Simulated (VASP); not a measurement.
# Nd3Si2I (P-3m1) in VASP: vibrations by perturbation theory with PBE

Aim: the vibrations by perturbation theory of Nd3Si2I with PBE.

Everything below comes from runs of VASP 6.6.1. Logs are shortened: lines on timing, memory, paths and dates and some standing lists are left out, and cuts for length are marked.

## (1) The cell of the first run

It takes space group P-3m1 (No. 164, trigonal). Conventional cell: a = 4.311 Å, b = 4.311 Å, c = 11.230 Å, α = 90.00°, β = 90.00°, γ = 120.00°. Within 3.8 Å of Nd (site symmetry 3m) lie 3 Si at 2.90 Å and 3 I at 3.42 Å. Within 4.4 Å of Nd (site symmetry -3m) lie 6 Si at 3.06 Å and 12 Nd at 4.11 to 4.31 Å. Si (site symmetry 3m) has 6 Nd at 2.90 to 3.06 Å within 3.8 Å. Within 4.6 Å of I (site symmetry -3m) lie 6 Nd at 3.42 Å and 6 I at 4.31 Å and 6 Si at 4.58 Å.

## (2) Vibrations by perturbation theory, PBE

INCAR reads:

```
ALGO = Normal ; EDIFF = 1E-8
ENCUT = 500 ; GGA = PE
GGA_COMPAT = False ; IBRION = 8
ISIF = 2 ; ISMEAR = 0
KPAR = 4 ; LASPH = True
LCHARG = False ; LMAXMIX = 6
LREAL = False ; LWAVE = False
NELM = 200 ; NSW = 1
PREC = Accurate ; SIGMA = 0.1
```

KPOINTS reads:

```
k-points
0
Gamma
  12 12 4
```

POSCAR reads:

```
Nd3Si2I
1.0
    4.3114836616      0.0000000000      0.0000000000
   -2.1557418308      3.7338543790      0.0000000000
    0.0000000000      0.0000000000     11.2298464660
Nd Si I
3 2 1
Direct
    0.3333333333      0.6666666667      0.2088741200
    0.0000000000      0.0000000000      0.5000000000
    0.6666666667      0.3333333333      0.7911258800
    0.3333333333      0.6666666667      0.6579676222
    0.6666666667      0.3333333333      0.3420323778
    0.0000000000      0.0000000000      0.0000000000
```

Potentials or basis: VASP PAW PBE potentials, release 64 (Nd_3, Si, I), 4f in core.

The run is started by

```sh
$ cat potpaw_PBE.64/Nd_3/POTCAR potpaw_PBE.64/Si/POTCAR potpaw_PBE.64/I/POTCAR > POTCAR
$ mpirun -np 4 vasp_std > vasp.out
```

OUTCAR:

```text
EDIFF = 1E-8
   ENCUT = 500
   GGA = PE
   IBRION = 8
   ISIF = 2
   ISMEAR = 0
   LASPH = True
   LREAL = False
   NELM = 200
   NSW = 1
   PREC = Accurate

 ion  position               nearest neighbor table
   1  0.333  0.667  0.209-   5 2.90   5 2.90   5 2.90   6 3.42   6 3.42   6 3.42
   2  0.000  0.000  0.500-   4 3.06   5 3.06   5 3.06   4 3.06   5 3.06   4 3.06
   3  0.667  0.333  0.791-   4 2.90   4 2.90   4 2.90   6 3.42   6 3.42   6 3.42
   4  0.333  0.667  0.658-   3 2.90   3 2.90   3 2.90   2 3.06   2 3.06   2 3.06
   5  0.667  0.333  0.342-   1 2.90   1 2.90   1 2.90   2 3.06   2 3.06   2 3.06
   6  0.000  0.000  0.000-   1 3.42   3 3.42   3 3.42   1 3.42   3 3.42   1 3.42

  LATTYP: Found a hexagonal cell.
 ALAT       =     4.3114836616
 C/A-ratio  =     2.6046362105

  Lattice vectors:

 A1 = (   4.3114836616,   0.0000000000,   0.0000000000)
 A2 = (  -2.1557418308,   3.7338543790,   0.0000000000)
 A3 = (   0.0000000000,   0.0000000000,  11.2298464660)

Analysis of symmetry for initial positions (statically):
=====================================================================
 Subroutine PRICEL returns:
 Original cell was already a primitive cell.

 Routine SETGRP: Setting up the symmetry group for a
 hexagonal supercell.

 Subroutine GETGRP returns: Found 12 space group operations
 (whereof 12 operations were pure point group operations)
 out of a pool of 24 trial point group operations.

The static configuration has the point symmetry D_3d.

Analysis of symmetry for dynamics (positions and initial velocities):
=====================================================================
 Subroutine PRICEL returns:
 Original cell was already a primitive cell.

 Routine SETGRP: Setting up the symmetry group for a
 hexagonal supercell.

 Subroutine GETGRP returns: Found 12 space group operations
 (whereof 12 operations were pure point group operations)
 out of a pool of 24 trial point group operations.

The dynamic configuration has the point symmetry D_3d.

 Subroutine INISYM returns: Found 12 space group operations
 (whereof 12 operations are pure point group operations),
 and found     1 'primitive' translations

----------------------------------------------------------------------------------------

                                     Primitive cell

  volume of cell :     180.7831

  direct lattice vectors                    reciprocal lattice vectors
     4.311483662  0.000000000  0.000000000     0.231938720  0.133909882  0.000000000
    -2.155741831  3.733854379  0.000000000     0.000000000  0.267819764  0.000000000
     0.000000000  0.000000000 11.229846466     0.000000000  0.000000000  0.089048412

  length of vectors
     4.311483662  4.311483662 11.229846466     0.267819764  0.267819764  0.089048412

  position of ions in fractional coordinates (direct lattice)
     0.333333333  0.666666667  0.208874120
     0.000000000  0.000000000  0.500000000
     0.666666667  0.333333333  0.791125880
     0.333333333  0.666666667  0.657967622
     0.666666667  0.333333333  0.342032378
     0.000000000  0.000000000  0.000000000

  ion indices of the primitive-cell ions
[... 131 lines left out ...]
 val. band max:        4.2056184007   @ k =   0.0000   0.1667   0.2500
 cond. band min:       4.2279714332   @ k =   0.0000   0.0833   0.2500
 fundamental gap:      0.0223530326
 Fermi energy:         4.2193941729

 k-point     1 :       0.0000    0.0000    0.0000
  band No.  band energies     occupation
      1     -33.6626      2.00000
      2     -33.6620      2.00000
      3     -32.8230      2.00000
      4     -14.9720      2.00000
      5     -14.9302      2.00000
      6     -14.7052      2.00000
[... 733 lines left out ...]
     27       5.8463      0.00000
     28       5.9109      0.00000

 [... further k-points ...]
[... 5 lines left out ...]
  --------------------------------------------------------------------------------------
  -------------------------------------------------------------------------------------
  Total        0.2033472      0.2033472      0.2093319     -0.0000000      0.0000000      0.0000000
  in kB        1.8021497      1.8021497      1.8551888     -0.0000000      0.0000000      0.0000000
  external PRESSURE =       1.8198294 kB  Pullay stress =       0.0000000 kB

 VOLUME and BASIS-vectors are now :
 -----------------------------------------------------------------------------
  energy-cutoff  :      500.00
  volume of cell :      180.78
      direct lattice vectors                 reciprocal lattice vectors
     4.311483662  0.000000000  0.000000000     0.231938720  0.133909882  0.000000000
    -2.155741831  3.733854379  0.000000000     0.000000000  0.267819764  0.000000000
     0.000000000  0.000000000 11.229846466     0.000000000  0.000000000  0.089048412

 POSITION                                       TOTAL-FORCE (eV/Angst)
 -----------------------------------------------------------------------------------
     -0.00000      2.48924      2.34562        -0.000000      0.000000     -0.006089
      0.00000      0.00000      5.61492         0.000000      0.000000      0.000000
      2.15574      1.24462      8.88422        -0.000000     -0.000000      0.006089
     -0.00000      2.48924      7.38888         0.000000      0.000000      0.001459
      2.15574      1.24462      3.84097        -0.000000     -0.000000     -0.001459
      0.00000      0.00000      0.00000         0.000000      0.000000      0.000000
 -----------------------------------------------------------------------------------
    total drift:                                0.000000      0.000000      0.000000

  FREE ENERGIE OF THE ION-ELECTRON SYSTEM (eV)
  ---------------------------------------------------
  free  energy   TOTEN  =       -31.3962675133 eV

  energy  without entropy=      -31.3869267923  energy(sigma->0) =      -31.39159715

[... ionic steps 2 to 18 ...]

--------------------------------------- Ionic step       19  -------------------------------------------

------------------------ aborting loop because EDIFF is reached ----------------------------------------

[... ionic steps 20 to 20 ...]

--------------------------------------- Ionic step       21  -------------------------------------------

 Free energy of the ion-electron system (eV)
  ---------------------------------------------------
  ---------------------------------------------------
  free energy    TOTEN  =        -0.10748316 eV

  energy without entropy =       -0.10748316

------------------------ aborting loop because EDIFF is reached ----------------------------------------

 INTERNAL STRAIN TENSOR  FOR ION    6  DIRECTION 3   (eV/Angst):
 -----------------------------------------------------------------------------
     0.00939 -0.00000  0.00000
    -0.00000  0.00939 -0.00000
    -0.00000  0.00000 -0.01827

 INTERNAL STRAIN TENSOR FOR ION    6 for displacements in x,y,z  (eV/Angst):
          X           Y           Z          XY          YZ          ZX
  --------------------------------------------------------------------------------
  x     0.00000     0.00000     0.00000     0.00000     0.00000     0.00000
  y     0.00000     0.00000     0.00000     0.00000     0.00000     0.00000
  z     0.00000     0.00000     0.00000     0.00000     0.00000     0.00000

 SECOND DERIVATIVES (NOT SYMMETRIZED)
 ------------------------------------
               1X          1Y          1Z          2X          2Y          2Z          3X          3Y          3Z          4X          4Y          4Z          5X          5Y          5Z          6X          6Y          6Z
  1X    -4.119475    0.000000    0.000000    0.896210    0.000000    0.000000    0.162188    0.000000    0.000000   -0.264142    0.000000    0.000000    2.911013    0.000000    0.000000    0.414206    0.000000    0.000000
  1Y     0.000000   -4.119475    0.000000    0.000000    0.896210    0.000000    0.000000    0.162188    0.000000    0.000000   -0.264142   -0.000000    0.000000    2.911013    0.000000    0.000000    0.414206    0.000000
  1Z     0.000000   -0.000000   -6.314096    0.000000   -0.000000    1.535024    0.000000    0.000000    0.763421    0.000000   -0.000000   -0.238217    0.000000    0.000000    3.281542    0.000000   -0.000000    0.972325
  2X     0.901763    0.000000    0.000000   -3.739739    0.000000    0.000000    0.901763    0.000000    0.000000    1.020658    0.000000    0.000000    1.020658    0.000000    0.000000   -0.105102    0.000000    0.000000
  2Y     0.000000    0.901763    0.000000    0.000000   -3.739739    0.000000    0.000000    0.901763    0.000000    0.000000    1.020658    0.000000    0.000000    1.020658    0.000000    0.000000   -0.105102    0.000000
  2Z     0.000000    0.000000    1.560831    0.000000   -0.000000   -7.787150    0.000000    0.000000    1.560831    0.000000   -0.000000    2.429157    0.000000   -0.000000    2.429157    0.000000    0.000000   -0.192827
  3X     0.162188    0.000000    0.000000    0.896210    0.000000    0.000000   -4.119475    0.000000    0.000000    2.911013    0.000000    0.000000   -0.264142    0.000000    0.000000    0.414206    0.000000    0.000000
  3Y     0.000000    0.162188    0.000000    0.000000    0.896210    0.000000    0.000000   -4.119475    0.000000    0.000000    2.911013    0.000000    0.000000   -0.264142   -0.000000    0.000000    0.414206    0.000000
  3Z     0.000000    0.000000    0.763421    0.000000   -0.000000    1.535024    0.000000   -0.000000   -6.314096    0.000000    0.000000    3.281542    0.000000   -0.000000   -0.238217    0.000000   -0.000000    0.972325
  4X    -0.269821    0.000000    0.000000    1.001737    0.000000    0.000000    2.905226    0.000000    0.000000   -4.750388    0.000000    0.000000    0.760202    0.000000    0.000000    0.353045    0.000000    0.000000
  4Y     0.000000   -0.269821    0.000000    0.000000    1.001737    0.000000    0.000000    2.905226    0.000000    0.000000   -4.750388    0.000000    0.000000    0.760202    0.000000    0.000000    0.353045    0.000000
  4Z     0.000000    0.000000   -0.249439    0.000000    0.000000    2.411974    0.000000   -0.000000    3.246750    0.000000    0.000000   -6.437125    0.000000    0.000000    0.402015    0.000000    0.000000    0.625826
  5X     2.905226    0.000000    0.000000    1.001737    0.000000    0.000000   -0.269821    0.000000    0.000000    0.760202    0.000000    0.000000   -4.750388    0.000000    0.000000    0.353045    0.000000    0.000000
  5Y     0.000000    2.905226    0.000000    0.000000    1.001737    0.000000    0.000000   -0.269821    0.000000    0.000000    0.760202    0.000000    0.000000   -4.750388    0.000000    0.000000    0.353045    0.000000
  5Z     0.000000   -0.000000    3.246750    0.000000    0.000000    2.411974    0.000000    0.000000   -0.249439    0.000000    0.000000    0.402015    0.000000    0.000000   -6.437125    0.000000    0.000000    0.625826
  6X     0.415391    0.000000    0.000000   -0.102723    0.000000    0.000000    0.415391    0.000000    0.000000    0.353578    0.000000    0.000000    0.353578    0.000000    0.000000   -1.435215    0.000000    0.000000
  6Y     0.000000    0.415391    0.000000    0.000000   -0.102723    0.000000    0.000000    0.415391    0.000000    0.000000    0.353578    0.000000    0.000000    0.353578    0.000000    0.000000   -1.435215    0.000000
  6Z     0.000000    0.000000    0.991392    0.000000    0.000000   -0.190726   -0.000000    0.000000    0.991392    0.000000   -0.000000    0.612501    0.000000   -0.000000    0.612501   -0.000000    0.000000   -3.017060

 Eigenvectors and eigenvalues of the dynamical matrix
 ----------------------------------------------------

   1 f  =    7.941526 THz    49.898082 2PiTHz  264.900805 cm-1    32.843499 meV
             X         Y         Z           dx          dy          dz
     -0.000000  2.489236  2.345624    -0.000000   -0.000000    0.180321
      0.000000  0.000000  5.614923    -0.000000    0.000000    0.000000
      2.155742  1.244618  8.884222     0.000000    0.000000   -0.180321
     -0.000000  2.489236  7.388875    -0.000000   -0.000000    0.683728
      2.155742  1.244618  3.840971     0.000000    0.000000   -0.683728
      0.000000  0.000000  0.000000     0.000000    0.000000    0.000000
[... 145 lines left out ...]
  18 f/i=    0.010759 THz     0.067602 2PiTHz    0.358886 cm-1     0.044496 meV
             X         Y         Z           dx          dy          dz
     -0.000000  2.489236  2.345624     0.000000   -0.000000   -0.484400
      0.000000  0.000000  5.614923     0.000000   -0.000000   -0.482550
      2.155742  1.244618  8.884222     0.000000   -0.000000   -0.484400
     -0.000000  2.489236  7.388875     0.000000   -0.000000   -0.214280
      2.155742  1.244618  3.840971     0.000000   -0.000000   -0.214280
      0.000000  0.000000  0.000000     0.000000   -0.000000   -0.453902

--------------------------------------------------------------------------------------------------------

 ELASTIC MODULI CONTR FROM IONIC RELAXATION (kBar)
 Direction    XX          YY          ZZ          XY          YZ          ZX
 --------------------------------------------------------------------------------
 XX        -139.6951    -18.2437   -117.9433     -0.0000     95.1652      0.0000
 YY         -18.2437   -139.6951   -117.9433      0.0000    -95.1652     -0.0000
 ZZ        -117.9433   -117.9433   -215.9967     -0.0000     -0.0000      0.0000
 XY          -0.0000      0.0000     -0.0000    -60.7257      0.0000     80.3938
 YZ          95.1652    -95.1652     -0.0000      0.0000   -176.4392     -0.0000
 ZX           0.0000     -0.0000      0.0000     80.3938     -0.0000   -119.4666
 --------------------------------------------------------------------------------
```

Run time: 39 min. Hardware: 4 MPI ranks of Intel Xeon 6975P-C (Granite Rapids), shared host; peak memory 2.6 GiB.

Results:

- Highest phonon frequency at Γ, LO-TO splitting left out: 265 cm⁻¹

Phonon frequencies in cm⁻¹ (negative: imaginary):
| q point | frequencies |
| --- | --- |
| (0.000, 0.000, 0.000) | 0 0 0 60 60 66 66 87 97 98 98 131 208 208 239 239 256 265 |

Caveat: spin-orbit coupling is left out, which moves the levels of the heavy elements; the 4f electrons are frozen in the core, so they carry no moment and show no levels; the run has no spin polarisation. Spin polarisation is off, so any magnetic state and its effect on volume and gap are missing.
